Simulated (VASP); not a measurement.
# Ga (P6_3/mmc) in VASP: relaxation of cell and atoms with PBE+D3(BJ)

Aim: the relaxation of cell and atoms of Ga with PBE+D3(BJ).

Program: VASP 6.6.1. These are calculated values, not measurements. Logs are shortened: lines on timing, memory, paths and dates and some standing lists are left out, and cuts for length are marked.

## 1. The cell of the first run

Symmetry: P6_3/mmc, No. 194, hexagonal system. Conventional cell: a = 2.917 Å, b = 2.917 Å, c = 9.764 Å, α = 90.00°, β = 90.00°, γ = 120.00°. Within 3.8 Å of Ga (site symmetry -3m) lie 12 Ga at 2.92 to 2.97 Å. Within 3.8 Å of Ga (site symmetry -6m2) lie 12 Ga at 2.92 to 2.97 Å.

## 2. Relaxation of cell and atoms, PBE+D3(BJ)

File INCAR:

```
PREC = Accurate
ENCUT = 600
EDIFF = 1E-7
ISMEAR = 0
SIGMA = 0.1
LREAL = False
LASPH = True
NELM = 60
ALGO = Fast
ISIF = 3
LWAVE = False
LCHARG = False
GGA = PE
IVDW = 12
IBRION = 2
NSW = 80
EDIFFG = -0.01
```

File KPOINTS:

```
regular mesh
0
Gamma
  18 18 6
```

File POSCAR:

```
Ga
1.0
    2.9166962760      0.0000000000      0.0000000000
   -1.4583481380      2.5259330702      0.0000000000
    0.0000000000      0.0000000000      9.7636935917
Ga
4
Direct
    0.0000000000      0.0000000000      0.0000000000
    0.3333333333      0.6666666667      0.2500000000
    0.0000000000      0.0000000000      0.5000000000
    0.6666666667      0.3333333333      0.7500000000
```

Potentials or basis: VASP PAW PBE potentials, release 64 (Ga_d).

On the command line:

```bash
$ cat potpaw_PBE.64/Ga_d/POTCAR > POTCAR
$ mpirun -np 1 vasp_std > vasp.out
```

OUTCAR:

```text
PREC = Accurate
   ENCUT = 600
   EDIFF = 1E-7
   ISMEAR = 0
   LREAL = False
   LASPH = True
   NELM = 60
   ISIF = 3
   GGA = PE
   IVDW = 12
   IBRION = 2
   NSW = 80
   EDIFFG = -0.01
 IVDW          = 12

 ion  position               nearest neighbor table
   1  0.000  0.000  0.000-
   2  0.333  0.667  0.250-
   3  0.000  0.000  0.500-
   4  0.667  0.333  0.750-

  LATTYP: Found a hexagonal cell.
 ALAT       =     2.9166962760
 C/A-ratio  =     3.3475181053

  Lattice vectors:

 A1 = (   2.9166962760,   0.0000000000,   0.0000000000)
 A2 = (  -1.4583481380,   2.5259330702,   0.0000000000)
 A3 = (   0.0000000000,   0.0000000000,   9.7636935917)

Analysis of symmetry for initial positions (statically):
=====================================================================
 Subroutine PRICEL returns:
 Original cell was already a primitive cell.

 Routine SETGRP: Setting up the symmetry group for a
 hexagonal supercell.

 Subroutine GETGRP returns: Found 24 space group operations
 (whereof 12 operations were pure point group operations)
 out of a pool of 24 trial point group operations.

The static configuration has the point symmetry D_3d.
 The point group associated with its full space group is D_6h.

Analysis of symmetry for dynamics (positions and initial velocities):
=====================================================================
 Subroutine PRICEL returns:
 Original cell was already a primitive cell.

 Routine SETGRP: Setting up the symmetry group for a
 hexagonal supercell.

 Subroutine GETGRP returns: Found 24 space group operations
 (whereof 12 operations were pure point group operations)
 out of a pool of 24 trial point group operations.

The dynamic configuration has the point symmetry D_3d.
 The point group associated with its full space group is D_6h.

 Subroutine INISYM returns: Found 24 space group operations
 (whereof 12 operations are pure point group operations),
 and found     1 'primitive' translations

----------------------------------------------------------------------------------------

                                     Primitive cell

  volume of cell :      71.9328

  direct lattice vectors                    reciprocal lattice vectors
     2.916696276  0.000000000  0.000000000     0.342853662  0.197946654  0.000000000
    -1.458348138  2.525933070  0.000000000     0.000000000  0.395893308  0.000000000
     0.000000000  0.000000000  9.763693592     0.000000000  0.000000000  0.102420256

  length of vectors
     2.916696276  2.916696276  9.763693592     0.395893308  0.395893308  0.102420256

  position of ions in fractional coordinates (direct lattice)
     0.000000000  0.000000000  0.000000000
     0.333333333  0.666666667  0.250000000
     0.000000000  0.000000000  0.500000000
     0.666666667  0.333333333  0.750000000

  ion indices of the primitive-cell ions
   primitive index   ion index
                 1           1
                 2           2
                 3           3
                 4           4

----------------------------------------------------------------------------------------

 KPOINTS: regular mesh

Automatic generation of k-mesh.
 Grid dimensions read from file:
 generate k-points for:   18   18    6

 Generating k-lattice:

  Cartesian coordinates                     Fractional coordinates (reciprocal lattice)
     0.019047426  0.010997036  0.000000000     0.055555556  0.000000000  0.000000000
     0.000000000  0.021994073  0.000000000     0.000000000  0.055555556  0.000000000
     0.000000000  0.000000000  0.017070043     0.000000000  0.000000000  0.166666667

  Length of vectors
     0.021994073  0.021994073  0.017070043

  Shift w.r.t. Gamma in fractional coordinates (k-lattice)
     0.000000000  0.000000000  0.000000000

 Subroutine IBZKPT returns following result:
 ===========================================

 Found    148 irreducible k-points:

 Following reciprocal coordinates:
            Coordinates               Weight
  0.000000  0.000000  0.000000      1.000000
  0.055556  0.000000  0.000000      6.000000
  0.111111  0.000000  0.000000      6.000000
  0.166667 -0.000000  0.000000      6.000000
  0.222222  0.000000  0.000000      6.000000
  0.277778  0.000000  0.000000      6.000000
[... 16 lines left out ...]
  0.333333  0.111111  0.000000     12.000000
  0.388889  0.111111  0.000000     12.000000
 [... further k-points ...]
   k-points           NKPTS =    148   k-points in BZ     NKDIM =    148   number of bands    NBANDS=     31
   number of dos      NEDOS =    301   number of ions     NIONS =      4
   total plane-waves  NPLWV =  46080
   dimension x,y,z NGX =    24 NGY =   24 NGZ =   80
   dimension x,y,z NGXF=    48 NGYF=   48 NGZF=  160
   ions per type =               4
   NGX,Y,Z   is equivalent  to a cutoff of  13.68, 13.68, 13.62 a.u.
   NGXF,Y,Z  is equivalent  to a cutoff of  27.36, 27.36, 27.24 a.u.
 SYSTEM =  unknown system
   PREC   = accura    normal or accurate (medium, high low for compatibility)
   ISTART =      0    job   : 0-new  1-cont  2-samecut
   ICHARG =      2    charge: 1-file 2-atom 10-const
   ISPIN  =      1    spin polarized calculation?
   LNONCOLLINEAR =      F non collinear calculations
   LSORBIT =      F    spin-orbit coupling
   LASPH  =      T    aspherical Exc in radial PAW
   ENCUT  =  600.0 eV  44.10 Ry    6.64 a.u.   5.83  5.83 19.50*2*pi/ulx,y,z
   NELM   =     60;   NELMIN=  2; NELMDL= -5     # of ELM steps
   EDIFF  = 0.1E-06   stopping-criterion for ELM
   LREAL  =      F    real-space projection
   EDIFFG = -.1E-01   stopping-criterion for IOM
   NSW    =     80    number of steps for IOM
   IBRION =      2    ionic relax: 0-MD 1-quasi-New 2-CG
   NFREE  =      1    steps in history (QN), initial steepest desc. (CG)
   ISIF   =      3    stress and relaxation
   ISYM   =      2    0-nonsym 1-usesym 2-fastsym
   POTIM  = 0.5000    time-step for ionic-motion
   TEBEG  =    0.0;   TEEND  =   0.0 temperature during run
   PSTRESS=    0.0 pullay stress
   NELECT =      52.0000    total number of electrons
   NUPDOWN=      -1.0000    fix difference up-down
   EMIN   =  10.00;   EMAX   =-10.00  energy-range for DOS
   EFERMI =   0.00;   METHOD = LEGACY
   ISMEAR =     0;   SIGMA  =   0.10  broadening in eV -4-tet -1-fermi 0-gaus
   EFERMI_NEDOS =   21; number of points for ismear=-14 and -15
   IALGO  =     68    algorithm
   IMIX   =      4    mixing-type and parameters
     AMIX     =   0.40;   BMIX     =  1.00
     AMIX_MAG =   1.60;   BMIX_MAG =  1.00
  volume/ion in A,a.u.               =      17.98       121.36
  Fermi-wavevector in a.u.,A,eV,Ry     =   1.469265  2.776509 29.371447  2.158740
  Thomas-Fermi vector in A             =   2.584663
   LORBIT       =      0    0 simple, 1 ext, 2 COOP (PROOUT), +10 PAW based schemes
   GGA     = PE    functional components
   LHFCALC =     F    Hartree Fock is set to
   AEXX    =    0.0000 exact exchange contribution
   IVDW    =    12    specifies the selected vdW correction
   LEPSILON=     F    determine dielectric tensor
   LRPA    =     F    only Hartree local field effects (RPA)
 conjugate gradient relaxation of ions
 non-spin polarized calculation
 RMM-DIIS sequential band-by-band and
 Gauss-broadening in eV      SIGMA  =   0.10
  energy-cutoff  :      600.00
  volume of cell :       71.93
 maximum number of plane-waves:      2424
 NGX is ok and might be reduce to    24
   NGX = 11   NGY = 11   NGZ = 39

--------------------------------------- Ionic step        1  -------------------------------------------

 number of electron      51.9999962 magnetization

 Free energy of the ion-electron system (eV)
  ---------------------------------------------------
  ext. energy  EPLUGINS =         0.00000000
  ---------------------------------------------------
  free energy    TOTEN  =       -11.50745355 eV

  energy without entropy =      -11.50071084  energy(sigma->0) =      -11.50408219

------------------------ aborting loop because EDIFF is reached ----------------------------------------

 Edisp (eV)   -1.27747

 E8    (eV) :    -0.5970

  FORCE on cell =-STRESS in cart. coord.  units (eV):
  Direction    XX          YY          ZZ          XY          YZ          ZX
  --------------------------------------------------------------------------------------
  -------------------------------------------------------------------------------------
  Total       0.04909     0.04909     0.02274     0.00000     0.00000     0.00000
  in kB       1.09341     1.09341     0.50654     0.00000     0.00000     0.00000
  external pressure =        0.90 kB  Pullay stress =        0.00 kB

 VOLUME and BASIS-vectors are now :
 -----------------------------------------------------------------------------
  energy-cutoff  :      600.00
  volume of cell :       71.93
      direct lattice vectors                 reciprocal lattice vectors
     2.916696276  0.000000000  0.000000000     0.342853662  0.197946654  0.000000000
    -1.458348138  2.525933070  0.000000000     0.000000000  0.395893308  0.000000000
     0.000000000  0.000000000  9.763693592     0.000000000  0.000000000  0.102420256

 POSITION                                       TOTAL-FORCE (eV/Angst)
 -----------------------------------------------------------------------------------
      0.00000      0.00000      0.00000         0.000000      0.000000      0.000000
     -0.00000      1.68396      2.44092        -0.000000     -0.000000      0.000000
      0.00000      0.00000      4.88185         0.000000      0.000000      0.000000
      1.45835      0.84198      7.32277         0.000000      0.000000     -0.000000
 -----------------------------------------------------------------------------------
    total drift:                               -0.000000      0.000000     -0.000000

  FREE ENERGIE OF THE ION-ELECTRON SYSTEM (eV)
  ---------------------------------------------------
  free  energy   TOTEN  =       -12.7849228800 eV

  energy  without entropy=      -12.7781801712  energy(sigma->0) =      -12.78155153

--------------------------------------- Ionic step        2  -------------------------------------------

 number of electron      51.9999962 magnetization

 Free energy of the ion-electron system (eV)
  ---------------------------------------------------
  ext. energy  EPLUGINS =         0.00000000
  ---------------------------------------------------
  free energy    TOTEN  =       -11.50941538 eV

  energy without entropy =      -11.50264661  energy(sigma->0) =      -11.50603100

 E-fermi :   6.0093     XC(G=0): -11.2537

 val. band max:        6.0025176454   @ k =   0.3333   0.2222   0.5000
 cond. band min:       6.0260071580   @ k =   0.4444   0.1111   0.1667
 fundamental gap:      0.0234895126
 Fermi energy:         6.0093248472

 k-point     1 :       0.0000    0.0000    0.0000
  band No.  band energies     occupation
      1      -9.0430      2.00000
      2      -9.0023      2.00000
      3      -8.9831      2.00000
      4      -8.9613      2.00000
      5      -8.9456      2.00000
      6      -8.9456      2.00000
[... 23 lines left out ...]
     30      17.3990      0.00000
     31      17.5793      0.00000

 k-point     2 :       0.0556    0.0000    0.0000
  band No.  band energies     occupation
      1      -9.0371      2.00000
      2      -8.9982      2.00000
      3      -8.9822      2.00000
      4      -8.9582      2.00000
      5      -8.9478      2.00000
      6      -8.9396      2.00000
[... 23 lines left out ...]
     30      16.7177      0.00000
     31      16.9936      0.00000

 k-point     3 :       0.1111    0.0000    0.0000
  band No.  band energies     occupation
      1      -9.0244      2.00000
      2      -8.9906      2.00000
      3      -8.9831      2.00000
      4      -8.9515      2.00000
      5      -8.9514      2.00000
      6      -8.9430      2.00000
[... 703 lines left out ...]
     30       9.7914      0.00000
     31      10.4634      0.00000

 k-point    24 :       0.3889    0.1111    0.0000
  band No.  band energies     occupation
      1      -9.0922      2.00000
      2      -9.0613      2.00000
      3      -9.0338      2.00000
      4      -9.0269      2.00000
      5      -9.0075      2.00000
      6      -8.9572      2.00000
[... 23 lines left out ...]
     30       9.1853      0.00000
     31       9.4597      0.00000

 [... further k-points ...]

------------------------ aborting loop because EDIFF is reached ----------------------------------------

 Edisp (eV)   -1.27553

 E8    (eV) :    -0.5961

  FORCE on cell =-STRESS in cart. coord.  units (eV):
  Direction    XX          YY          ZZ          XY          YZ          ZX
  --------------------------------------------------------------------------------------
  -------------------------------------------------------------------------------------
  Total      -0.00721    -0.00721    -0.02121     0.00000     0.00000     0.00000
  in kB      -0.16025    -0.16025    -0.47170     0.00000     0.00000     0.00000
  external pressure =       -0.26 kB  Pullay stress =        0.00 kB

 VOLUME and BASIS-vectors are now :
 -----------------------------------------------------------------------------
  energy-cutoff  :      600.00
  volume of cell :       72.04
      direct lattice vectors                 reciprocal lattice vectors
     2.918423152  0.000000000  0.000000000     0.342650791  0.197829526  0.000000000
    -1.459211576  2.527428588  0.000000000     0.000000000  0.395659052  0.000000000
    -0.000000000  0.000000000  9.766371634     0.000000000 -0.000000000  0.102392172

 POSITION                                       TOTAL-FORCE (eV/Angst)
 -----------------------------------------------------------------------------------
      0.00000      0.00000      0.00000        -0.000000      0.000000     -0.000000
     -0.00000      1.68495      2.44159        -0.000000      0.000000      0.000000
     -0.00000      0.00000      4.88319        -0.000000      0.000000     -0.000000
      1.45921      0.84248      7.32478         0.000000     -0.000000     -0.000000
 -----------------------------------------------------------------------------------
    total drift:                               -0.000000      0.000000     -0.000000

  FREE ENERGIE OF THE ION-ELECTRON SYSTEM (eV)
  ---------------------------------------------------
  free  energy   TOTEN  =       -12.7849449926 eV

  energy  without entropy=      -12.7781762209  energy(sigma->0) =      -12.78156061

 reached required accuracy - stopping structural energy minimisation
```

It took 3.6 min on 1 thread of Intel Xeon 6975P-C (Granite Rapids), shared host; peak memory 0.43 GiB.

Results:

```
Free energy                            : -12.7849 eV
Relaxed volume                         : 18.01 Å³/atom
Relaxed cell                           : a = 2.918 Å, b = 2.918 Å, c = 9.766 Å, α = 90.00°, β = 90.00°, γ = 120.00°
Space group after relaxing (to 0.05 Å) : P6_3/mmc (No. 194)
Energy gained by relaxing              : 0.0 meV/atom
Ionic steps                            : 2
Pressure after relaxing                : 0.0 GPa
Band gap on the k mesh                 : zero (band 26 reaches 10.08 eV, above the bottom of band 27 at 4.56 eV)
Dispersion energy per atom             : -0.319 eV
```

Final structure:
```xyz
4
Lattice="2.9184 0.0000 0.0000 -1.4592 2.5274 0.0000 0.0000 0.0000 9.7664" Properties=species:S:1:pos:R:3 pbc="T T T"
Ga    0.0000    0.0000    0.0000
Ga    0.0000    1.6850    2.4416
Ga    0.0000    0.0000    4.8832
Ga    1.4592    0.8425    7.3248
```

Caveat: pairwise dispersion overbinds metals, which lowers pressure and volume.
